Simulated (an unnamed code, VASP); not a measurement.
# One calculation of Hf11O24, two programs

```xyz
35
Lattice="-5.1150 5.1150 0.0000 0.0000 5.1150 5.1150 2.5575 7.6725 -5.1150" Properties=species:S:1:pos:R:3 pbc="T T T"
Hf   -2.5837    7.6483    0.0104
Hf    0.0319   10.2638   -0.0098
Hf   -2.5534    5.1187    2.5570
Hf   -0.0211    7.6353    2.6081
Hf   -2.5304   10.2772   -2.6089
Hf    0.0027    2.5622    2.5589
Hf   -2.5973   10.2095    2.6086
Hf    0.0466    7.7009   -2.6094
Hf   -2.5534    2.5623    0.0001
Hf    0.0222    5.1394   -0.0343
Hf   -2.5729   12.7730    0.0343
O    -3.7186    6.5114    1.3828
O    -1.2952    8.9404    1.2896
O     1.2080    6.3226   -3.7646
O    -1.3870    6.5051    3.7285
O    -3.8157    8.9703   -1.2863
O    -1.3268   11.5168   -1.2271
O    -3.7246    8.8458    3.7283
O    -1.2643    6.4126   -1.2867
O     1.2863    8.9056   -1.2262
O    -1.2260    3.8939    1.2280
O    -3.8314   11.5114    1.2753
O    -1.3261    8.9067   -3.8419
O    -1.2235    3.8899   -1.2775
O     1.2812    6.3999   -1.2775
O    -1.3257   14.0220   -1.2318
O    -3.8369    9.0057    1.2293
O    -1.2864   11.4996    1.2893
O     1.1742    9.0692   -3.7255
O    -1.2225    6.3989    1.2290
O     1.2649    8.9416    1.2899
O    -1.1638   11.4058   -3.7264
O    -3.7597    6.4745   -1.3522
O    -1.2550    8.9741   -1.2933
O     1.1682   11.3988   -1.3857
```

Alike in both runs: functional PBE; k mesh 2 × 2 × 2; occupations gaussian, width 0.05 eV; collinear spin.

The unnamed code relaxed the structure, and its values are those at the end. VASP's run is a single point on that final structure, the one shown.

```csv
,VASP,unnamed code
version,VASP 6.6.1,unnamed code
potentials or method,"VASP PAW PBE potentials, release 64 (Hf_pv, O)","scalar-relativistic, plane waves, PAW"
plane-wave cutoff (eV),520,420
valence electrons in the cell,254,430
```

|  | VASP | unnamed code | unnamed code less VASP |
| --- | --- | --- | --- |
| rms of the force components (eV/Å) | 0.025 | 0.011 | -0.0136 |
| net moment per atom (μB) | 0.03 | 0.03 | -0.005 |

With one functional, cell and mesh, what is left measures potentials, basis and numerics. VASP's potentials hold 254 valence electrons a cell and the unnamed code's 430, so a difference there can come from the potentials and not from the codes.

The k mesh is coarse, so the values compare programs but aren't converged. Spin-orbit coupling is off throughout.

Run times:

|  | unnamed code | VASP |
| --- | --- | --- |
| wall time | 5.1 min | not given |
| run on | 4 threads | 1 MPI rank |
| processor | Arm Neoverse V1 | AMD EPYC 7R13 (Zen 3) |
| GPUs | none | 1 NVIDIA H100 GPU |
| launch command | `dft run input.yaml --threads 4 --pin off --max-ram 10240MiB --backend cpu --events-out ev --progress --plain --runs-dir out` | `mpirun -np 1 vasp_std > vasp.out` |

Each time is that of a single run on a shared host, so it is rough. The unnamed code's time covers its whole relaxation, of 5 steps. The unnamed code was a development build. These times show the scale of the cost.
